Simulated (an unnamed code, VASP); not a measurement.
## Two plane-wave programs on YN

The input INCAR:

```
SYSTEM = YN
PREC = Accurate
ENCUT = 600
EDIFF = 1E-6
ISMEAR = -1
SIGMA = 0.05
LREAL = .FALSE.
LASPH = .TRUE.
NELM = 120
ALGO = Normal
ISIF = 2
LWAVE = .FALSE.
LCHARG = .FALSE.
GGA = PE
NBANDS = 15
GGA_COMPAT = .FALSE.
```

Contents of KPOINTS:

```
regular mesh
0
G
  9 9 9
  0 0 0
```

Contents of POSCAR:

```
YN
1.0
    3.3095480904      0.0000000000      0.0000000000
   -1.6547691128      2.8661527540      0.0000000000
    0.0000000000      0.0000000000      3.0114619694
Y N
1 1
Direct
    0.6666700000      0.3333300000      0.0000000000
    0.3333300000      0.6666700000      0.5000000000
```

Contents of input.yaml:

```yaml
crystal:
  lattice:
    - [3.3095480904, 0.0, 0.0]
    - [-1.6547691128, 2.866152754, 0.0]
    - [0.0, 0.0, 3.0114619694]
  atoms:
    - { symbol: "Y", position: [0.66667, 0.33333, 0.0] }
    - { symbol: "N", position: [0.33333, 0.66667, 0.5] }
hamiltonian:
  xc: pbe
  pseudopotentials: { kind: paw, paw: { folder: soft_1 } }
kpoints:
  mp_grid: { grid: [9, 9, 9] }
scf:
  occupations: { method: fermi_dirac, width: 0.05 }
output:
  forces: true
  stress: true
  eigenvalues: true
```

Alike in both runs: task single point; functional PBE; k mesh 9 × 9 × 9; occupations fermi-dirac, width 0.05 eV; no spin polarisation.

|  | VASP | unnamed code |
| --- | --- | --- |
| version | VASP 6.6.1 | unnamed code |
| potentials or method | VASP PAW PBE potentials, release 64 (Y_sv, N) | unnamed-code PAW soft_1 |
| plane-wave cutoff (eV) | 600 | 420 |
| valence electrons in the cell | 16 | 16 |

```csv
,VASP,unnamed code,unnamed code less VASP
gap on the k mesh at the Fermi level (eV),0.19,0.19,+0.004
least direct gap on the mesh (eV),0.19,0.19,+0.004
pressure (GPa),6.0,6.3,+0.26
"traceless stress, the component that is largest in VASP (GPa)",0.84,0.82,-0.022
```

Noted on the unnamed code's run: odd divisions of the mesh miss points on the zone boundary, where band edges often lie, so the gap on the mesh can be too wide.

How long it took:

|  | VASP | unnamed code |
| --- | --- | --- |
| wall time | not given | 1.2 s |
| run on | 1 core | 1 thread |
| processor | Intel Xeon 8259CL | Intel Xeon at 2.3 GHz |
| launch command | `mpirun -np 1 vasp_std > vasp.out` | `dft run input.yaml --threads 1 --pin off --max-ram 3584MiB --backend cpu --events-out ev --progress --plain --runs-dir out` |

Each time is that of a single run on a host shared with other jobs, which can slow it. A run may also have computed things that aren't shown. The unnamed code was a development build. These times show the scale of the cost.
